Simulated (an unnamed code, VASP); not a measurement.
**Mo3P3H: VASP beside the unnamed code**

The input INCAR:

```
ALGO = Normal ; DIPOL = 0.5 0.5 0.492
EDIFF = 1E-6 ; ENCUT = 400
GGA = PS ; GGA_COMPAT = F
IDIPOL = 3 ; ISIF = 2
ISMEAR = 0 ; LASPH = T
LCHARG = F ; LDIPOL = T
LREAL = F ; LWAVE = F
NBANDS = 38 ; NELM = 120
NELMDL = -8 ; PREC = Accurate
SIGMA = 0.1
```

KPOINTS

```
k-points
0
Gamma
  9 9 1
```

POSCAR

```
Mo3P3H
1.0
    3.1741350969      0.0000000000      0.0000000000
    0.0000000000      3.2062346803      0.0000000000
    0.0000000000      0.0000000000     25.4789215952
Mo P H
3 3 1
Direct
    0.0000000000      0.5000000000      0.3336090960
    0.0000000000      0.0000000000      0.4425886174
    0.0000000000      0.5000000000      0.5501261364
    0.5000000000      0.0000000000      0.3699356032
    0.5000000000      0.5000000000      0.4792943049
    0.5000000000      0.0000000000      0.5907329554
    0.5000000000      0.0000000000      0.6744429529
```

Input for the unnamed code:

```yaml
crystal:
  lattice:
    - [3.1741350969, 0.0, 0.0]
    - [0.0, 3.2062346803, 0.0]
    - [0.0, 0.0, 25.4789215952]
  atoms:
    - { symbol: Mo, position: [0.0, 0.5, 0.333609096] }
    - { symbol: P, position: [0.5, 0.0, 0.3699356032] }
    - { symbol: Mo, position: [0.0, 0.0, 0.4425886174] }
    - { symbol: P, position: [0.5, 0.5, 0.4792943049] }
    - { symbol: Mo, position: [0.0, 0.5, 0.5501261364] }
    - { symbol: P, position: [0.5, 0.0, 0.5907329554] }
    - { symbol: H, position: [0.5, 0.0, 0.6744429529] }
basis:
  ecutwfc: 420
kpoints:
  mp_grid: { grid: [9, 9, 1] }
hamiltonian:
  xc: pbesol
scf:
  occupations: { method: gaussian, width: 0.1 }
output:
  forces: true
  stress: true
  eigenvalues: true
efield:
  axis: 3
  dipole_correction: true
  ramp_width: 0.04
```

Alike in both runs: task single point; functional PBEsol; k mesh 9 × 9 × 1; occupations gaussian, width 0.1 eV; no spin polarisation.

```csv
,VASP,unnamed code
version,VASP 6.6.1,unnamed code
potentials or method,"VASP PAW PBE potentials, release 64 (Mo_sv, P, H)","scalar-relativistic, plane waves, PAW"
plane-wave cutoff (eV),400,420
valence electrons in the cell,58,58
```

|  | VASP | unnamed code | unnamed code less VASP |
| --- | --- | --- | --- |
| gap on the k mesh at the Fermi level (eV) | none | none | - |
| rms of the force components (eV/Å) | 0.962 | 0.964 | +0.0021 |

VASP's potentials were made for PBE, not for PBEsol. A gap of «none» marks a metal or a gap that the smearing closes.

Run times:

- unnamed code: 3.3 s of wall time on 2 threads of an AMD EPYC 9R45 (Zen 5), started by `dft run input.yaml --threads 2 --pin off --max-ram 5120MiB --backend cpu --events-out ev --progress --plain --runs-dir out`.

Each time is that of a single run on a shared host, so it is rough. A run may also have computed things that aren't shown. The unnamed code was a development build. These times show the scale of the cost.
